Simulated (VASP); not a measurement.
# Si24Ni11 (a cell with a defect) in VASP: single point with PBE

Aim: the single point of Si24Ni11 (a cell with a defect) with PBE.

Everything below comes from runs of VASP 6.6.1. Logs are shortened: lines on timing, memory, paths and dates and some standing lists are left out, and cuts for length are marked.

### Step 1. The cell of the first run

The cell holds a defect, 35 atoms: a = 7.697 Å, b = 7.697 Å, c = 11.546 Å, α = 60.00°, β = 60.00°, γ = 60.00°.

### Step 2. Single point, PBE

Input file INCAR:

```
SYSTEM = Si24Ni11
ALGO     = Normal         ! electronic algorithm
EDIFF    = 1E-6           ! SCF threshold, eV
ENCUT    = 520            ! plane-wave cutoff, eV
GGA      = PE             ! functional
GGA_COMPAT= .False.      
ISIF     = 2              ! what is computed and relaxed
ISMEAR   = 1              ! smearing method
LASPH    = .True.         ! aspherical terms in the spheres
LCHARG   = .False.        ! write CHGCAR
LREAL    = Auto         
LWAVE    = .False.        ! write WAVECAR
NBANDS   = 126            ! bands
NELM     = 120            ! most SCF steps
PREC     = Accurate       ! precision mode
SIGMA    = 0.1            ! smearing width, eV
```

Input file KPOINTS:

```
k-points
0
Gamma
  3 3 2
  0 0 0
```

Input file POSCAR:

```
Si24Ni11
1.0
    0.0000000000      5.4428764300      5.4428764300
    5.4428764300      0.0000000000      5.4428764300
    8.1643146500      8.1643146500      0.0000000000
Si Ni
24 11
Direct
    0.1276524149      0.1270042686      0.0805060495
    0.3744904722      0.3737412057      0.2507790570
    0.1167389072      0.1160848021      0.4316845896
    0.3750975547      0.3743404016      0.5841265740
    0.1197498994      0.1189214027      0.7466987476
    0.3761869331      0.3754635030      0.9155724146
    0.1250825865      0.6235178174      0.0843326763
    0.3763561028      0.8747922067      0.2491263406
    0.1239877373      0.6247032449      0.4175346347
    0.3581365337      0.8790029607      0.5888712791
    0.1208769983      0.6417339231      0.7445937651
    0.3751637555      0.8758884701      0.9159236127
    0.6242092884      0.1242958961      0.0843513075
    0.8755742553      0.3756646367      0.2491076412
    0.6254320351      0.1231864899      0.4175463297
    0.8797644257      0.3573907721      0.5888295449
    0.6424906401      0.1201120825      0.7446320791
    0.8766895764      0.3744377476      0.9159120995
    0.6261328232      0.6253794901      0.0826717608
    0.8728647054      0.8722201124      0.2529403879
    0.6244104119      0.6236869642      0.4178774726
    0.8809624296      0.8801352846      0.5867432969
    0.6255409199      0.6247843916      0.7493176215
    0.8837809536      0.8831264677      0.9017643632
   -0.0013283428     -0.0019970424      0.0022889960
    0.0018728179      0.0011983845      0.3311434918
   -0.4996596330      0.4995417231      0.6667245135
    0.0002507447      0.5040213271     -0.0022352298
    0.0003712848      0.4952550289      0.3356627581
    0.0003234123      0.4995035448      0.6667285105
    0.5046094170     -0.0004990022     -0.0021982607
    0.4958444092     -0.0003768550      0.3357000258
    0.5003907240     -0.0004420418      0.6667313395
    0.4995706306      0.4987616000      0.0024232861
    0.5011121768      0.5003049043      0.3310229138
```

Potentials or basis: VASP PAW PBE potentials, release 64 (Si, Ni).

Launch:

```console
$ cat potpaw_PBE.64/Si/POTCAR potpaw_PBE.64/Ni/POTCAR > POTCAR
$ mpirun -np 1 vasp_std > vasp.out
```

OUTCAR:

```text
SYSTEM = Si24Ni11
   EDIFF = 1E-6
   ENCUT = 520
   GGA = PE
   ISIF = 2
   ISMEAR = 1
   LASPH = .True.
   LREAL = Auto
   NELM = 120
   PREC = Accurate

 ion  position               nearest neighbor table
   1  0.128  0.127  0.081-  25 2.36  26 2.36  31 2.37  28 2.37   6 2.71  18 2.71  12 2.71  14 2.73
                             8 2.73  20 2.77
   2  0.374  0.374  0.251-  34 2.34  35 2.35  29 2.35  32 2.35   7 2.72  13 2.72  15 2.73   9 2.73
                            19 2.74   3 2.81
   3  0.117  0.116  0.432-  32 2.39  29 2.39  26 2.40  22 2.57  16 2.60  10 2.60  14 2.81   8 2.81
                             2 2.81
   4  0.375  0.374  0.584-  27 2.35  30 2.36  33 2.36  35 2.39  21 2.71   9 2.73  15 2.73  11 2.77
                            17 2.77   5 2.78
   5  0.120  0.119  0.747-  30 2.39  33 2.39  25 2.41  24 2.57  10 2.59  16 2.60  12 2.77  18 2.77
                             4 2.78
   6  0.376  0.375  0.916-  27 2.35  28 2.36  31 2.36  34 2.37   1 2.71  23 2.71  13 2.73   7 2.73
                            17 2.79  11 2.79
   7  0.125  0.624  0.084-  28 2.35  25 2.35  34 2.35  29 2.37  14 2.71   2 2.72   6 2.73  20 2.73
                            12 2.73  24 2.81
   8  0.376  0.875  0.249-  32 2.35  26 2.35  35 2.35  31 2.37  13 2.71  19 2.72  21 2.73   1 2.73
                             9 2.73   3 2.81
   9  0.124  0.625  0.418-  30 2.35  29 2.36  26 2.37  35 2.37  20 2.71   4 2.73   2 2.73   8 2.73
                            22 2.77  16 2.79
  10  0.358  0.879  0.589-  27 2.39  32 2.39  33 2.39  11 2.58   5 2.59   3 2.60  23 2.77  15 2.79
                            21 2.79
  11  0.121  0.642  0.745-  27 2.39  28 2.39  30 2.39  10 2.58  22 2.59  24 2.60   4 2.77  18 2.79
                             6 2.79
[... 42 lines left out ...]
  33  0.500  1.000  0.667-  15 2.35  12 2.35  23 2.36   4 2.36  17 2.39  10 2.39  22 2.39   5 2.39

  34  0.500  0.499  0.002-   2 2.34  19 2.35  13 2.35   7 2.35   6 2.37  18 2.37  12 2.37  23 2.39

  35  0.501  0.500  0.331-  19 2.34   2 2.35  14 2.35   8 2.35  21 2.37  15 2.37   9 2.37   4 2.39

  LATTYP: Found a face centered orthorhombic cell.
 ALAT       =     7.6973896656
 B/A-ratio  =     1.7320508076
 C/A-ratio  =     2.4494897443

  Lattice vectors:

 A1 = (   8.1643146500,   8.1643146500,   0.0000000000)
 A2 = (   2.7214382200,   8.1643146500,  -5.4428764300)
 A3 = (   0.0000000000,   5.4428764300,   5.4428764300)

Analysis of symmetry for initial positions (statically):
=====================================================================
 Subroutine PRICEL returns:
 Original cell was already a primitive cell.

 Routine SETGRP: Setting up the symmetry group for a
 face centered orthorhombic supercell.

 Subroutine GETGRP returns: Found  1 space group operations
 (whereof  1 operations were pure point group operations)
 out of a pool of  8 trial point group operations.

The static configuration has the point symmetry C_1 .

Analysis of symmetry for dynamics (positions and initial velocities):
=====================================================================
 Subroutine PRICEL returns:
 Original cell was already a primitive cell.

 Routine SETGRP: Setting up the symmetry group for a
 face centered orthorhombic supercell.

 Subroutine GETGRP returns: Found  1 space group operations
 (whereof  1 operations were pure point group operations)
 out of a pool of  8 trial point group operations.

The dynamic configuration has the point symmetry C_1 .

 Subroutine INISYM returns: Found  1 space group operations
 (whereof  1 operations are pure point group operations),
 and found     1 'primitive' translations

----------------------------------------------------------------------------------------

                                     Primitive cell

  volume of cell :     483.7341

  direct lattice vectors                    reciprocal lattice vectors
     0.000000000  5.442876430  5.442876430    -0.091863192  0.091863192  0.091863192
     5.442876430  0.000000000  5.442876430     0.091863192 -0.091863192  0.091863192
     8.164314650  8.164314650  0.000000000     0.061242128  0.061242128 -0.061242128

  length of vectors
     7.697389666  7.697389666 11.546084506     0.159111715  0.159111715  0.106074477

  position of ions in fractional coordinates (direct lattice)
     0.127652415  0.127004269  0.080506050
     0.374490472  0.373741206  0.250779057
     0.116738907  0.116084802  0.431684590
     0.375097555  0.374340402  0.584126574
     0.119749899  0.118921403  0.746698748
     0.376186933  0.375463503  0.915572415
[... 27 lines left out ...]
     0.499570631  0.498761600  0.002423286
     0.501112177  0.500304904  0.331022914

  ion indices of the primitive-cell ions
   primitive index   ion index
                 1           1
                 2           2
                 3           3
                 4           4
                 5           5
                 6           6
[... 27 lines left out ...]
                34          34
                35          35

----------------------------------------------------------------------------------------

 KPOINTS: k-points

Automatic generation of k-mesh.
 Grid dimensions read from file:
 generate k-points for:    3    3    2

 Generating k-lattice:

  Cartesian coordinates                     Fractional coordinates (reciprocal lattice)
    -0.030621064  0.030621064  0.030621064     0.333333333  0.000000000  0.000000000
     0.030621064 -0.030621064  0.030621064     0.000000000  0.333333333  0.000000000
     0.030621064  0.030621064 -0.030621064     0.000000000  0.000000000  0.500000000

  Length of vectors
     0.053037238  0.053037238  0.053037238

  Shift w.r.t. Gamma in fractional coordinates (k-lattice)
     0.000000000  0.000000000  0.000000000

 WARNING: IBZKPT: internal override: KBLOWUP is changed to .FALSE.
      ... skipping the blow-up phase ...

 Subroutine IBZKPT returns following result:
 ===========================================

 Found     10 irreducible k-points:

 Following reciprocal coordinates:
            Coordinates               Weight
  0.000000  0.000000  0.000000      1.000000
  0.333333  0.000000  0.000000      2.000000
  0.000000  0.333333  0.000000      2.000000
  0.333333  0.333333  0.000000      2.000000
 -0.333333  0.333333  0.000000      2.000000
  0.000000  0.000000  0.500000      1.000000
  0.333333  0.000000  0.500000      2.000000
  0.000000  0.333333  0.500000      2.000000
  0.333333  0.333333  0.500000      2.000000
 -0.333333  0.333333  0.500000      2.000000
   k-points           NKPTS =     10   k-points in BZ     NKDIM =     10   number of bands    NBANDS=    126
   number of dos      NEDOS =    301   number of ions     NIONS =     35
   total plane-waves  NPLWV = 324000
   dimension x,y,z NGX =    60 NGY =   60 NGZ =   90
   dimension x,y,z NGXF=   120 NGYF=  120 NGZF=  180
   ions per type =              24  11
   NGX,Y,Z   is equivalent  to a cutoff of  12.96, 12.96, 12.96 a.u.
   NGXF,Y,Z  is equivalent  to a cutoff of  25.92, 25.92, 25.92 a.u.
 SYSTEM =  Si24Ni11
   PREC   = accura    normal or accurate (medium, high low for compatibility)
   ISTART =      0    job   : 0-new  1-cont  2-samecut
   ICHARG =      2    charge: 1-file 2-atom 10-const
   ISPIN  =      1    spin polarized calculation?
   LNONCOLLINEAR =      F non collinear calculations
   LSORBIT =      F    spin-orbit coupling
   LASPH  =      T    aspherical Exc in radial PAW
   ENCUT  =  520.0 eV  38.22 Ry    6.18 a.u.  14.31 14.31 21.47*2*pi/ulx,y,z
   NELM   =    120;   NELMIN=  2; NELMDL= -5     # of ELM steps
   EDIFF  = 0.1E-05   stopping-criterion for ELM
   LREAL  =      T    real-space projection
   EDIFFG = 0.1E-04   stopping-criterion for IOM
   NSW    =      0    number of steps for IOM
   IBRION =     -1    ionic relax: 0-MD 1-quasi-New 2-CG
   NFREE  =      0    steps in history (QN), initial steepest desc. (CG)
   ISIF   =      2    stress and relaxation
   ISYM   =      2    0-nonsym 1-usesym 2-fastsym
   POTIM  = 0.5000    time-step for ionic-motion
   TEBEG  =    0.0;   TEEND  =   0.0 temperature during run
   PSTRESS=    0.0 pullay stress
   NELECT =     206.0000    total number of electrons
   NUPDOWN=      -1.0000    fix difference up-down
   EMIN   =  10.00;   EMAX   =-10.00  energy-range for DOS
   EFERMI =   0.00;   METHOD = LEGACY
   ISMEAR =     1;   SIGMA  =   0.10  broadening in eV -4-tet -1-fermi 0-gaus
   EFERMI_NEDOS =   21; number of points for ismear=-14 and -15
   IALGO  =     38    algorithm
   IMIX   =      4    mixing-type and parameters
     AMIX     =   0.40;   BMIX     =  1.00
     AMIX_MAG =   1.60;   BMIX_MAG =  1.00
  volume/ion in A,a.u.               =      13.82        93.27
  Fermi-wavevector in a.u.,A,eV,Ry     =   1.231672  2.327522 20.640249  1.517016
  Thomas-Fermi vector in A             =   2.366472
   LORBIT       =      0    0 simple, 1 ext, 2 COOP (PROOUT), +10 PAW based schemes
   GGA     = PE    functional components
   LHFCALC =     F    Hartree Fock is set to
   AEXX    =    0.0000 exact exchange contribution
   IVDW    =     0    specifies the selected vdW correction
   LEPSILON=     F    determine dielectric tensor
   LRPA    =     F    only Hartree local field effects (RPA)
 non-spin polarized calculation
 Methfessel and Paxton  Order N= 1 SIGMA  =   0.10
  energy-cutoff  :      520.00
  volume of cell :      483.73
 maximum number of plane-waves:     13060
 NGX is ok and might be reduce to    60
   NGX = 29   NGY = 29   NGZ = 43

 number of electron     205.9999977 magnetization

 Free energy of the ion-electron system (eV)
  ---------------------------------------------------
  ext. energy  EPLUGINS =         0.00000000
  ---------------------------------------------------
  free energy    TOTEN  =      -200.88343814 eV

  energy without entropy =     -200.88269136  energy(sigma->0) =     -200.88318921

 E-fermi :   9.7505     XC(G=0): -11.3599

 val. band max:        9.7349906896   @ k =  -0.3333   0.3333   0.0000
 cond. band min:       9.8175268637   @ k =   0.0000   0.0000   0.0000
 fundamental gap:      0.0825361741
 Fermi energy:         9.7504740661

 k-point     1 :       0.0000    0.0000    0.0000
  band No.  band energies     occupation
      1      -3.6941      2.00000
      2      -2.1220      2.00000
      3      -2.0962      2.00000
      4      -0.6783      2.00000
      5      -0.5865      2.00000
      6      -0.5140      2.00000
[... 1169 lines left out ...]
    114      11.5531     -0.00000
    115      11.7572      0.00000
 [bands above 115 left out]

------------------------ aborting loop because EDIFF is reached ----------------------------------------

  FORCE on cell =-STRESS in cart. coord.  units (eV):
  Direction    XX          YY          ZZ          XY          YZ          ZX
  --------------------------------------------------------------------------------------
  -------------------------------------------------------------------------------------
  Total       -4.5339922     -4.5357494     -5.5898198      0.7681150      0.3310735      0.3299920
  in kB      -15.0170516    -15.0228718    -18.5140618      2.5440763      1.0965495      1.0929676
  external PRESSURE =     -16.1846617 kB  Pullay stress =       0.0000000 kB

 VOLUME and BASIS-vectors are now :
 -----------------------------------------------------------------------------
  energy-cutoff  :      520.00
  volume of cell :      483.73
      direct lattice vectors                 reciprocal lattice vectors
     0.000000000  5.442876430  5.442876430    -0.091863192  0.091863192  0.091863192
     5.442876430  0.000000000  5.442876430     0.091863192 -0.091863192  0.091863192
     8.164314650  8.164314650  0.000000000     0.061242128  0.061242128 -0.061242128

 POSITION                                       TOTAL-FORCE (eV/Angst)
 -----------------------------------------------------------------------------------
      1.34855      1.35207      1.38606         0.001017      0.002766      0.004974
      4.08167      4.08574      4.07253        -0.000533     -0.001545      0.006752
      4.15624      4.15980      1.26723        -0.000946     -0.001489     -0.004777
      6.80648      6.81060      4.07910        -0.001703     -0.001356      0.004589
      6.74356      6.74807      1.29906         0.003119      0.003012     -0.000389
      9.51862      9.52256      4.09114         0.001660      0.002232     -0.003813
[... 27 lines left out ...]
      2.73448      2.73889      5.43380        -0.000107     -0.000783      0.001669
      5.42567      5.43007      5.45059         0.000758      0.000222     -0.001741
 -----------------------------------------------------------------------------------
    total drift:                                0.006102     -0.004858      0.000029

  FREE ENERGIE OF THE ION-ELECTRON SYSTEM (eV)
  ---------------------------------------------------
  free  energy   TOTEN  =      -200.8834381369 eV

  energy  without entropy=     -200.8826913568  energy(sigma->0) =     -200.88318921
```

It took 75 min on 1 thread of Intel Xeon 8259CL, shared host; peak memory 0.89 GiB.

What came out:

| Property | Result |
| --- | --- |
| Free energy | -200.8834 eV |
| Pressure | -1.6 GPa |
| Largest force | 0.008 eV/Å |
| Band gap on the k mesh | zero (bands 103 and 104 overlap by 0.55 eV) |

Forces in eV/Å, atoms in the order of the input:
```
Si   0.001  0.003  0.005
Si  -0.001 -0.002  0.007
Si  -0.001 -0.001 -0.005
Si  -0.002 -0.001  0.005
Si   0.003  0.003  0.000
Si   0.002  0.002 -0.004
Si  -0.001  0.001 -0.004
Si  -0.001  0.001  0.003
Si  -0.002 -0.003  0.003
Si  -0.005  0.001  0.001
Si  -0.001  0.005  0.000
Si   0.003  0.003 -0.002
Si   0.001 -0.002 -0.003
Si   0.002 -0.001  0.003
Si  -0.002 -0.003  0.003
Si   0.001 -0.004  0.000
Si   0.004 -0.002  0.000
Si   0.003  0.001 -0.003
Si   0.002  0.000 -0.007
Si  -0.002 -0.001 -0.004
Si  -0.003 -0.001  0.004
Si  -0.003 -0.003  0.000
Si   0.002  0.003 -0.005
Si   0.001  0.001  0.005
Ni  -0.004 -0.001  0.001
Ni   0.002  0.004 -0.002
Ni   0.001 -0.001  0.000
Ni   0.001 -0.007  0.002
Ni  -0.003  0.007 -0.003
Ni   0.000  0.000  0.001
Ni  -0.007  0.003  0.003
Ni   0.007 -0.001 -0.002
Ni   0.000 -0.001 -0.001
Ni   0.000 -0.001  0.002
Ni   0.001  0.000 -0.002
```

Stress tensor (GPa, compression positive):
```
-1.50  0.25  0.11
 0.25 -1.50  0.11
 0.11  0.11 -1.85
```

Levels at points of the mesh, in eV from the Fermi level:
```csv
k point,band 101,band 102,band 103,band 104,band 105,band 106
"(0.00, 0.00, 0.00)",-0.38,-0.31,-0.31,-0.27,0.07,0.11
"(0.00, 0.00, 0.50)",-0.58,-0.36,0.09,0.25,0.47,0.61
```

Spin polarisation is off, so any magnetic state and its effect on volume and gap are missing.

The gap in the log of VASP goes by the Fermi energy; the results here count the filled bands.